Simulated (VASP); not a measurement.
# GaN (I-4m2) in VASP: single point with r2SCAN

Aim: the single point of GaN with r2SCAN.

Program: VASP 6.6.1. These are calculated values, not measurements. Logs are shortened: lines on timing, memory, paths and dates and some standing lists are left out, and cuts for length are marked.

### Step 1. The cell of the first run

It takes space group I-4m2 (No. 119, tetragonal). The conventional cell has a = 3.228 Å, b = 3.228 Å, c = 4.430 Å, α = 90.00°, β = 90.00°, γ = 90.00°. Within 2.6 Å of Ga (site symmetry -4m2) lie 4 N at 1.96 Å. N (site symmetry -4m2) has 4 Ga at 1.96 Å within 2.6 Å.

### Step 2. Single point, r2SCAN (strain +0.015 along x and y, -0.015 along z)

POSCAR reads:

```
GaN
1.0
    0.0000000000      2.2826708204      2.2152027174
    2.2826708204      0.0000000000      2.2152027174
    2.2826708204      2.2826708204      0.0000000000
Ga N
1 1
Direct
    0.0000000000      0.0000000000      0.0000000000
    0.7500000000      0.7500000000      0.7500000000
```

INCAR.step1 reads:

```
SYSTEM = GaN
PREC     = Accurate       ! precision mode
ENCUT    = 1460           ! plane-wave cutoff, eV
ISMEAR   = 0              ! smearing method
SIGMA    = 0.05           ! smearing width, eV
LREAL    = .False.        ! projectors in reciprocal space
LASPH    = .True.         ! aspherical terms in the spheres
NELM     = 120            ! most SCF steps
NBANDS   = 16             ! bands
GGA      = PE             ! functional
ALGO     = Normal         ! electronic algorithm
EDIFF    = 1E-5           ! SCF threshold, eV
LWAVE    = .True.         ! write WAVECAR
LCHARG   = .False.        ! write CHGCAR
GGA_COMPAT= .False.
```

INCAR.step2 reads:

```
SYSTEM = GaN
PREC     = Accurate       ! precision mode
ENCUT    = 1460           ! plane-wave cutoff, eV
EDIFF    = 1E-6           ! SCF threshold, eV
ISMEAR   = 0              ! smearing method
SIGMA    = 0.05           ! smearing width, eV
LREAL    = .False.        ! projectors in reciprocal space
LASPH    = .True.         ! aspherical terms in the spheres
NELM     = 120            ! most SCF steps
ALGO     = Normal         ! electronic algorithm
ISIF     = 2              ! what is computed and relaxed
LWAVE    = .False.        ! write WAVECAR
LCHARG   = .True.         ! write CHGCAR
METAGGA  = R2SCAN         ! meta-GGA
LMIXTAU  = .True.       
LELF     = .True.         ! ELF
LVHAR    = .True.       
NBANDS   = 16             ! bands
ISTART   = 1            
GGA_COMPAT= .False.
```

KPOINTS reads:

```
regular mesh
0
Gamma
  10 10 10
  0 0 0
```

Potentials or basis: VASP PAW PBE potentials, release 64 (Ga_d, N_h).

Launch:

```sh
> cat potpaw_PBE.64/Ga_d/POTCAR potpaw_PBE.64/N_h/POTCAR > POTCAR
> cp INCAR.step1 INCAR
> mpirun -np 1 vasp_std > vasp.out
> cp INCAR.step2 INCAR
> mpirun -np 1 vasp_std > vasp.out
```

OUTCAR:

```text
SYSTEM = GaN
   PREC = Accurate
   ENCUT = 1460
   EDIFF = 1E-6
   ISMEAR = 0
   LREAL = .False.
   LASPH = .True.
   NELM = 120
   ISIF = 2
   METAGGA = R2SCAN
   ISTART = 1

 ion  position               nearest neighbor table
   1  0.000  0.000  0.000-   2 1.96   2 1.96   2 1.96   2 1.96
   2  0.750  0.750  0.750-   1 1.96   1 1.96   1 1.96   1 1.96

  LATTYP: Found a body centered tetragonal cell.
 ALAT       =     3.2281840326
 C/A-ratio  =     1.3724141468

  Lattice vectors:

 A1 = (   0.0000000000,  -2.2826708204,  -2.2152027174)
 A2 = (   0.0000000000,   2.2826708204,  -2.2152027174)
 A3 = (   2.2826708204,   0.0000000000,   2.2152027174)

Analysis of symmetry for initial positions (statically):
=====================================================================
 Subroutine PRICEL returns:
 Original cell was already a primitive cell.

 Routine SETGRP: Setting up the symmetry group for a
 body centered tetragonal supercell.

 Subroutine GETGRP returns: Found  8 space group operations
 (whereof  8 operations were pure point group operations)
 out of a pool of 16 trial point group operations.

The static configuration has the point symmetry D_2d.

Analysis of symmetry for dynamics (positions and initial velocities):
=====================================================================
 Subroutine PRICEL returns:
 Original cell was already a primitive cell.

 Routine SETGRP: Setting up the symmetry group for a
 body centered tetragonal supercell.

 Subroutine GETGRP returns: Found  8 space group operations
 (whereof  8 operations were pure point group operations)
 out of a pool of 16 trial point group operations.

The dynamic configuration has the point symmetry D_2d.

 Subroutine INISYM returns: Found  8 space group operations
 (whereof  8 operations are pure point group operations),
 and found     1 'primitive' translations

----------------------------------------------------------------------------------------

                                     Primitive cell

  volume of cell :      23.0850

  direct lattice vectors                    reciprocal lattice vectors
     0.000000000  2.282670820  2.215202717    -0.219041657  0.219041657  0.225712977
     2.282670820  0.000000000  2.215202717     0.219041657 -0.219041657  0.225712977
     2.282670820  2.282670820  0.000000000     0.219041657  0.219041657 -0.225712977

  length of vectors
     3.180834663  3.180834663  3.228184033     0.383281676  0.383281676  0.383281676

  position of ions in fractional coordinates (direct lattice)
     0.000000000  0.000000000  0.000000000
     0.750000000  0.750000000  0.750000000

  ion indices of the primitive-cell ions
   primitive index   ion index
                 1           1
                 2           2

----------------------------------------------------------------------------------------

 KPOINTS: regular mesh

Automatic generation of k-mesh.
 Grid dimensions read from file:
 generate k-points for:   10   10   10

 Generating k-lattice:

  Cartesian coordinates                     Fractional coordinates (reciprocal lattice)
    -0.021904166  0.021904166  0.022571298     0.100000000  0.000000000  0.000000000
     0.021904166 -0.021904166  0.022571298     0.000000000  0.100000000  0.000000000
     0.021904166  0.021904166 -0.022571298    -0.000000000 -0.000000000  0.100000000

  Length of vectors
     0.038328168  0.038328168  0.038328168

  Shift w.r.t. Gamma in fractional coordinates (k-lattice)
     0.000000000  0.000000000  0.000000000

 Subroutine IBZKPT returns following result:
 ===========================================

 Found    102 irreducible k-points:

 Following reciprocal coordinates:
            Coordinates               Weight
  0.000000  0.000000  0.000000      1.000000
  0.100000 -0.000000  0.000000      8.000000
  0.200000 -0.000000  0.000000      8.000000
  0.300000  0.000000  0.000000      8.000000
  0.400000  0.000000  0.000000      8.000000
  0.500000 -0.000000  0.000000      4.000000
[... 16 lines left out ...]
  0.300000  0.300000  0.000000      2.000000
  0.400000  0.300000  0.000000      8.000000
 [... further k-points ...]
   k-points           NKPTS =    102   k-points in BZ     NKDIM =    102   number of bands    NBANDS=     16
   number of dos      NEDOS =    301   number of ions     NIONS =      2
   total plane-waves  NPLWV =  64000
   dimension x,y,z NGX =    40 NGY =   40 NGZ =   40
   dimension x,y,z NGXF=    80 NGYF=   80 NGZF=   80
   ions per type =               1   1
   NGX,Y,Z   is equivalent  to a cutoff of  20.91, 20.91, 20.60 a.u.
   NGXF,Y,Z  is equivalent  to a cutoff of  41.81, 41.81, 41.20 a.u.
 SYSTEM =  GaN
   PREC   = accura    normal or accurate (medium, high low for compatibility)
   ISTART =      1    job   : 0-new  1-cont  2-samecut
   ICHARG =      0    charge: 1-file 2-atom 10-const
   ISPIN  =      1    spin polarized calculation?
   LNONCOLLINEAR =      F non collinear calculations
   LSORBIT =      F    spin-orbit coupling
   LASPH  =      T    aspherical Exc in radial PAW
   ENCUT  = 1460.0 eV 107.31 Ry   10.36 a.u.   9.91  9.91 10.06*2*pi/ulx,y,z
   NELM   =    120;   NELMIN=  2; NELMDL=  0     # of ELM steps
   EDIFF  = 0.1E-05   stopping-criterion for ELM
   LREAL  =      F    real-space projection
   EDIFFG = 0.1E-04   stopping-criterion for IOM
   NSW    =      0    number of steps for IOM
   IBRION =     -1    ionic relax: 0-MD 1-quasi-New 2-CG
   NFREE  =      0    steps in history (QN), initial steepest desc. (CG)
   ISIF   =      2    stress and relaxation
   ISYM   =      2    0-nonsym 1-usesym 2-fastsym
   POTIM  = 0.5000    time-step for ionic-motion
   TEBEG  =    0.0;   TEEND  =   0.0 temperature during run
   PSTRESS=    0.0 pullay stress
   NELECT =      18.0000    total number of electrons
   NUPDOWN=      -1.0000    fix difference up-down
   EMIN   =  10.00;   EMAX   =-10.00  energy-range for DOS
   EFERMI =   0.00;   METHOD = LEGACY
   ISMEAR =     0;   SIGMA  =   0.05  broadening in eV -4-tet -1-fermi 0-gaus
   EFERMI_NEDOS =   21; number of points for ismear=-14 and -15
   IALGO  =     38    algorithm
   IMIX   =      4    mixing-type and parameters
     AMIX     =   0.40;   BMIX     =  1.00
     AMIX_MAG =   1.60;   BMIX_MAG =  1.00
  volume/ion in A,a.u.               =      11.54        77.89
  Fermi-wavevector in a.u.,A,eV,Ry     =   1.506800  2.847439 30.891302  2.270447
  Thomas-Fermi vector in A             =   2.617470
   LORBIT       =      0    0 simple, 1 ext, 2 COOP (PROOUT), +10 PAW based schemes
   METAGGA = R2SCAN    functional components
   LHFCALC =     F    Hartree Fock is set to
   AEXX    =    0.0000 exact exchange contribution
   IVDW    =     0    specifies the selected vdW correction
   LEPSILON=     F    determine dielectric tensor
   LRPA    =     F    only Hartree local field effects (RPA)
 non-spin polarized calculation
 Gauss-broadening in eV      SIGMA  =   0.05
  energy-cutoff  :     1460.00
  volume of cell :       23.09
 maximum number of plane-waves:      2946
   NGX = 19   NGY = 19   NGZ = 21

 number of electron      18.0000000 magnetization

 Free energy of the ion-electron system (eV)
  ---------------------------------------------------
  ext. energy  EPLUGINS =         0.00000000
  ---------------------------------------------------
  free energy    TOTEN  =       -21.89413816 eV

  energy without entropy =      -21.89413816  energy(sigma->0) =      -21.89413816

 E-fermi :   5.5271     XC(G=0): -12.5763

 val. band max:        5.3035994057   @ k =   0.0000   0.0000   0.0000
 cond. band min:       7.2750127450   @ k =   0.0000   0.0000   0.0000
 fundamental gap:      1.9714133393
 Fermi energy:         5.5270751582

 k-point     1 :       0.0000    0.0000    0.0000
  band No.  band energies     occupation
      1     -11.4397      2.00000
      2      -8.6199      2.00000
      3      -8.6199      2.00000
      4      -8.5898      2.00000
      5      -8.2695      2.00000
      6      -8.2688      2.00000
[... 8 lines left out ...]
     15      24.5460      0.00000
     16      24.5460      0.00000

 k-point     2 :       0.1000   -0.0000    0.0000
  band No.  band energies     occupation
      1     -11.3310      2.00000
      2      -8.6060      2.00000
      3      -8.5933      2.00000
      4      -8.5619      2.00000
      5      -8.2706      2.00000
      6      -8.2699      2.00000
[... 8 lines left out ...]
     15      23.2664      0.00000
     16      24.0622      0.00000

 k-point     3 :       0.2000   -0.0000    0.0000
  band No.  band energies     occupation
      1     -11.0539      2.00000
      2      -8.5738      2.00000
      3      -8.5543      2.00000
      4      -8.4065      2.00000
      5      -8.2705      2.00000
      6      -8.2664      2.00000
[... 8 lines left out ...]
     15      22.4954      0.00000
     16      23.0981      0.00000

 k-point     4 :       0.3000    0.0000    0.0000
  band No.  band energies     occupation
      1     -10.7465      2.00000
      2      -8.5442      2.00000
      3      -8.5230      2.00000
      4      -8.2638      2.00000
      5      -8.2505      2.00000
      6      -8.0284      2.00000
[... 8 lines left out ...]
     15      23.1877      0.00000
     16      23.3392      0.00000

 k-point     5 :       0.4000    0.0000    0.0000
  band No.  band energies     occupation
      1     -10.5468      2.00000
      2      -8.5302      2.00000
      3      -8.5080      2.00000
      4      -8.2449      2.00000
      5      -8.2267      2.00000
      6      -7.4689      2.00000
[... 8 lines left out ...]
     15      24.7277      0.00000
     16      24.7786      0.00000

 k-point     6 :       0.5000   -0.0000    0.0000
  band No.  band energies     occupation
      1     -10.4846      2.00000
      2      -8.5271      2.00000
      3      -8.5046      2.00000
      4      -8.2352      2.00000
      5      -8.2151      2.00000
      6      -7.1442      2.00000
[... 8 lines left out ...]
     15      25.8188      0.00000
     16      25.8931      0.00000
[... 267 lines left out ...]
 k-point    21 :      -0.3000    0.2000    0.0000
  band No.  band energies     occupation
      1     -10.4777      2.00000
      2      -8.4947      2.00000
      3      -8.4735      2.00000
      4      -8.2784      2.00000
      5      -8.2688      2.00000
      6      -7.3665      2.00000
[... 8 lines left out ...]
     15      23.1009      0.00000
     16      26.9895      0.00000

 k-point    22 :      -0.2000    0.2000    0.0000
  band No.  band energies     occupation
      1     -10.6575      2.00000
      2      -8.5128      2.00000
      3      -8.5023      2.00000
      4      -8.2852      2.00000
      5      -8.2820      2.00000
      6      -7.8874      2.00000
[... 8 lines left out ...]
     15      23.2201      0.00000
     16      26.9392      0.00000

 k-point    23 :       0.3000    0.3000    0.0000
  band No.  band energies     occupation
      1     -10.5444      2.00000
      2      -8.4489      2.00000
      3      -8.4244      2.00000
      4      -8.4244      2.00000
      5      -8.2127      2.00000
      6      -7.7949      2.00000
[... 8 lines left out ...]
     15      27.5359      0.00000
     16      28.3835      0.00000

 k-point    24 :       0.4000    0.3000    0.0000
  band No.  band energies     occupation
      1     -10.4122      2.00000
      2      -8.4680      2.00000
      3      -8.3876      2.00000
      4      -8.3836      2.00000
      5      -8.2014      2.00000
      6      -7.3681      2.00000
[... 8 lines left out ...]
     15      28.1657      0.00000
     16      28.3016      0.00000

 [... further k-points ...]

------------------------ aborting loop because EDIFF is reached ----------------------------------------

  FORCE on cell =-STRESS in cart. coord.  units (eV):
  Direction    XX          YY          ZZ          XY          YZ          ZX
  --------------------------------------------------------------------------------------
  -------------------------------------------------------------------------------------
  Total       -0.4326686     -0.4326686      0.0940931      0.0000000      0.0000000     -0.0000000
  in kB      -30.0286553    -30.0286553      6.5303788      0.0000000      0.0000000     -0.0000000
  external PRESSURE =     -17.8423106 kB  Pullay stress =       0.0000000 kB

 VOLUME and BASIS-vectors are now :
 -----------------------------------------------------------------------------
  energy-cutoff  :     1460.00
  volume of cell :       23.09
      direct lattice vectors                 reciprocal lattice vectors
     0.000000000  2.282670820  2.215202717    -0.219041657  0.219041657  0.225712977
     2.282670820  0.000000000  2.215202717     0.219041657 -0.219041657  0.225712977
     2.282670820  2.282670820  0.000000000     0.219041657  0.219041657 -0.225712977

 POSITION                                       TOTAL-FORCE (eV/Angst)
 -----------------------------------------------------------------------------------
      0.00000      0.00000      0.00000         0.000000      0.000000      0.000000
      3.42401      3.42401      3.32280        -0.000000     -0.000000     -0.000000
 -----------------------------------------------------------------------------------
    total drift:                                0.000000      0.000000      0.000000

  FREE ENERGIE OF THE ION-ELECTRON SYSTEM (eV)
  ---------------------------------------------------
  free  energy   TOTEN  =       -21.8941381620 eV

  energy  without entropy=      -21.8941381620  energy(sigma->0) =      -21.89413816
```

Wall time 6.8 min (1 thread of Intel Xeon Platinum 8259CL at 2.50GHz (Skylake/Cascade Lake), shared host); peak memory 0.39 GiB.

Results:

```yaml
Free_energy: -21.8941 eV
Pressure: -1.8 GPa
Band_gap_on_the_k_mesh: 1.97 eV
```

Caveat: the cell differs from its parent crystal (strain +0.015 along x and y, -0.015 along z); the PAW data sets were made with another functional, which shifts forces and pressure a little.
